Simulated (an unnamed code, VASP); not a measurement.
# TiSeF2 in VASP and in the unnamed code

```
Ti Se F
1.0
     3.88507    0.00000    0.00000
     0.00000    3.88507    0.00000
     0.00000    0.00000    5.31648
Ti Se F
1 1 2
Cartesian
  1.9425 1.9425 5.0517
  1.9425 1.9425 2.8185
  1.9425 0.0000 0.0523
  0.0000 1.9425 0.0523
```

Change from the starting cell: the structure that the rattled cell fell into.

Alike in both runs: functional PBE; k mesh 8 × 8 × 6; occupations gaussian, width 0.02 eV; no spin polarisation.

The unnamed code relaxed the structure, and its values are those at the end. VASP's run is a single point on that final structure, the one shown.

|  | VASP | unnamed code |
| --- | --- | --- |
| version | VASP 6.6.1 | unnamed code |
| potentials or method | VASP PAW PBE potentials, release 64 (Ti_sv, Se, F) | scalar-relativistic, plane waves, PAW |
| plane-wave cutoff (eV) | 520 | 420 |
| valence electrons in the cell | 32 | 42 |

|  | VASP | unnamed code | unnamed code less VASP |
| --- | --- | --- | --- |
| gap on the k mesh at the Fermi level (eV) | 0.82 | 0.84 | +0.013 |
| least direct gap on the mesh (eV) | 0.98 | 0.99 | +0.013 |
| pressure (GPa) | 0.2 | 0.0 | -0.19 |
| rms of the force components (eV/Å) | 0.009 | 0.001 | -0.0084 |

VASP's potentials hold 32 valence electrons a cell and the unnamed code's 42, so a difference there can come from the potentials and not from the codes.

Time and hardware:

- unnamed code: 24 s of wall time on 1 thread of an Intel Xeon Platinum 8488C (Sapphire Rapids), started by `dft run input.yaml --threads 1 --pin off --max-ram 2560MiB --backend cpu --events-out ev --progress --plain --runs-dir out`.

Each time is that of a single run on a shared host, so it is rough. The unnamed code's time covers its whole relaxation, of 3 steps. The unnamed code was a development build. These times show the scale of the cost.
